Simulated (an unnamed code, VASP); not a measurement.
**Si in VASP and in the unnamed code**

```
Si
1.0
    -3.31558    3.31558    1.91311
     3.31558   -3.31558    1.91311
     3.31558    3.31558   -1.91311
Si
4
Direct
  0.17861 0.17861 0.35722
  0.82139 0.82139 0.64278
  0.17861 0.82139 0.00000
  0.82139 0.17861 0.00000
```

Alike in both runs: task single point; functional PBE; k mesh 12 × 12 × 12; occupations gaussian, width 0.05 eV; no spin polarisation.

|  | VASP | unnamed code |
| --- | --- | --- |
| version | VASP 6.6.1 | unnamed code |
| potentials or method | VASP PAW PBE potentials, release 64 (Si) | scalar-relativistic, plane waves, PAW |
| plane-wave cutoff (eV) | 520 | 420 |
| valence electrons in the cell | 16 | 16 |

|  | VASP | unnamed code | unnamed code less VASP |
| --- | --- | --- | --- |
| gap on the k mesh at the Fermi level (eV) | 0.24 | 0.24 | 0.000 |
| least direct gap on the mesh (eV) | 0.41 | 0.41 | 0.000 |
| pressure (GPa) | 2.3 | 2.3 | +0.06 |
| traceless stress, the component that is largest in VASP (GPa) | 0.06 | 0.08 | +0.012 |
| rms of the force components (eV/Å) | 0.023 | 0.023 | -0.0001 |

Atom by atom the forces differ by 0.000 eV/Å (rms over components).

Time and hardware:

- unnamed code: 9.2 s of wall time on 1 thread of an AMD EPYC 7R43 (Zen 3), started by `dft run input.yaml --threads 1 --pin off --max-ram 2048MiB --backend cpu --events-out ev --progress --plain --runs-dir out`.

Each time is that of a single run on a shared host, so it is rough. A time includes anything else that the run computed. The unnamed code was a development build. These times show the scale of the cost.
